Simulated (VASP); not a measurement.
# ZnSi10N16 (a cell with a defect): single point with PBEsol

System: ZnSi10N16 (a cell with a defect).

```
CELL_PARAMETERS angstrom
7.66339 0.00000 0.00000
-3.83169 6.63669 0.00000
0.00000 0.00000 5.85228
ATOMIC_POSITIONS crystal
Si 0.21853 0.85008 0.37427
Si 0.82099 0.57771 0.12583
Si 0.18672 0.42463 0.37068
Si 0.56632 0.71802 0.37418
Si 0.77489 0.15559 0.12249
Si 0.20936 0.83829 0.86366
Si 0.81260 0.57140 0.62167
Si 0.17731 0.42581 0.85839
Si 0.56750 0.72274 0.86393
Si 0.76193 0.15838 0.61958
Zn 0.43512 0.23232 0.99244
N 0.32243 0.68872 0.36480
N 0.69399 0.32429 0.13291
N 0.96103 0.65859 0.37283
N 0.25610 0.96776 0.11517
N 0.67529 0.69695 0.11832
N 0.41051 0.42266 0.38957
N 0.04555 0.31793 0.11531
N 0.70211 0.00998 0.36965
N 0.32158 0.68796 0.86647
N 0.67702 0.32074 0.63696
N 0.95673 0.65313 0.87312
N 0.26124 0.97102 0.62335
N 0.69778 0.72003 0.62065
N 0.39642 0.42389 0.83657
N 0.03365 0.31705 0.61255
N 0.70214 0.01102 0.87207
```

- Program: VASP 6.6.1
- Task: single point
- Functional: PBEsol
- Potentials or basis: VASP PAW PBE potentials, release 64 (Si, Zn, N)
- Cutoff: 520 eV
- k mesh: 1 × 1 × 1, shifted
- Occupations: fermi-dirac, width 0.01 eV
- Spin: no spin polarisation

```yaml
Largest_force: 0.300 eV/Å
```

Forces in eV/Å, atoms in the order of the input:
```
Si  -0.035 -0.139  0.019
Si  -0.027 -0.040 -0.099
Si  -0.057  0.027 -0.044
Si   0.033 -0.043  0.061
Si   0.052  0.046 -0.049
Si   0.070 -0.135  0.037
Si  -0.032  0.050 -0.025
Si  -0.107  0.110  0.045
Si  -0.036 -0.067  0.037
Si   0.098  0.008  0.003
Zn   0.069  0.059  0.018
N   -0.099 -0.003  0.063
N   -0.099  0.024 -0.134
N    0.102  0.124 -0.009
N    0.099  0.052 -0.105
N   -0.008 -0.021  0.039
N   -0.112  0.070 -0.001
N   -0.073 -0.063  0.189
N   -0.036  0.014  0.029
N   -0.070  0.009  0.057
N    0.076  0.039 -0.021
N    0.028  0.018 -0.055
N    0.054 -0.011 -0.035
N   -0.008 -0.055 -0.014
N    0.295 -0.048 -0.035
N   -0.124 -0.072  0.029
N   -0.052  0.046  0.003
```

Levels at points of the mesh, in eV from the Fermi level:
| k point | band 64 | band 65 | band 66 | band 67 | band 68 | band 69 | band 70 | band 71 | band 72 | band 73 |
| --- | --- | --- | --- | --- | --- | --- | --- | --- | --- | --- |
| (0.25, 0.25, 0.25) | -0.90 | -0.63 | -0.50 | -0.26 | -0.14 | 0.08 | 4.56 | 4.72 | 4.79 | 4.98 |

It took 6.3 min on 1 thread of Intel(R) Xeon(R) Processor (Emerald Rapids), on a shared host, peak memory 0.45 GiB.

Caveat: the cell carries a net charge on a neutralising background, which shifts energy and pressure; the cell is charged against a uniform background, so pressure and absolute levels hang on convention; the PAW data sets were made with another functional, which shifts forces and pressure a little.
